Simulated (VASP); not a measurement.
Runs of VASP 6.6.1 on GaP. The structure is that of space group F-43m (No. 216), or close to it. The cells are those of the table. 

```csv
cell,smearing,gap on the mesh (eV),pressure (GPa)
"a = 3.831, b = 3.831, c = 3.876 Å, angles 59.6, 59.6, 59.7°, 2 atoms",gaussian 0.01 eV,1.73,1.3
"a = 3.831, b = 3.831, c = 3.875 Å, angles 59.6, 59.6, 59.7°, 2 atoms",gaussian 0.02 eV,1.73,1.3
"a = 3.831, b = 3.831, c = 3.876 Å, angles 59.6, 59.6, 59.7°, 2 atoms",gaussian 0.02 eV,1.73,1.3
"a = 3.832, b = 3.832, c = 3.878 Å, angles 59.6, 59.6, 59.7°, 2 atoms",gaussian 0.02 eV,1.72,(a)
```

Alike in all rows: task single point; level r2SCAN; potentials or basis VASP PAW PBE potentials, release 64 (Ga_d, P); no spin polarisation; k mesh 8 × 8 × 8; cutoff (eV) 550.

Problem. Fill in the values left out.

Solution. (a) 1.2.

Caveats: the PAW data sets were made with another functional, which shifts forces and pressure a little.

A k mesh can miss the band edges, and the runs leave out spin-orbit coupling on Ga.

Time and hardware: 4 timed runs behind this (r2SCAN single point; inputs of 2 atoms) took 4.3 to 4.5 min of wall time each, on one MPI rank of Intel Xeon Platinum 8488C (Sapphire Rapids). Launch command: `mpirun -np 1 vasp_std > vasp.out`. The hosts were shared with other jobs.
